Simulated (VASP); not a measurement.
**Ir: single point with LDA**

Crystal: Ir.

```xyz
2
Lattice="2.7052 0.0000 0.0000 -1.3526 2.3428 0.0000 0.0000 0.0000 4.6202" Properties=species:S:1:pos:R:3 pbc="T T T"
Ir    1.3526    0.7809    3.4651
Ir    0.0000    1.5619    1.1550
```

This isn't the form of Ir at room conditions, which is fcc.

| Item | Value |
| --- | --- |
| Program | VASP 6.6.1 |
| Task | single point |
| Functional | LDA |
| Potentials or basis | VASP PAW LDA potentials, release 64 (Ir) |
| Cutoff | 520 eV |
| k mesh | 18 × 18 × 10 |
| Occupations | gaussian, width 0.15 eV |
| Spin | no spin polarisation |

```yaml
Pressure: -15.3 GPa
Band_gap_on_the_k_mesh: zero (bands 9 and 10 overlap by 3.46 eV)
```

Stress tensor (GPa, compression positive):
```
 -9.70   0.00   0.00
  0.00  -9.70   0.00
  0.00   0.00 -26.56
```

Levels at points of the mesh, in eV from the Fermi level:
```tsv
k point	band 7	band 8	band 9	band 10	band 11	band 12
(0.00, 0.00, 0.00)	-3.08	-1.78	-1.78	-1.09	0.36	0.36
(0.50, 0.00, 0.00)	-3.01	0.77	1.07	1.36	3.02	4.52
(0.00, 0.00, 0.50)	-3.61	-3.61	-0.36	-0.36	-0.36	-0.36
(0.50, 0.00, 0.50)	-0.79	-0.79	1.24	1.24	2.03	2.03
```

Run time: 45 s on 1 thread of Intel(R) Xeon(R) 6975P-C (Granite Rapids) (shared host), peak memory 0.2 GiB.

Caveat: the stress differs along the axes, from -27 to -10 GPa; spin-orbit coupling is left out, which moves the levels of the heavy elements.
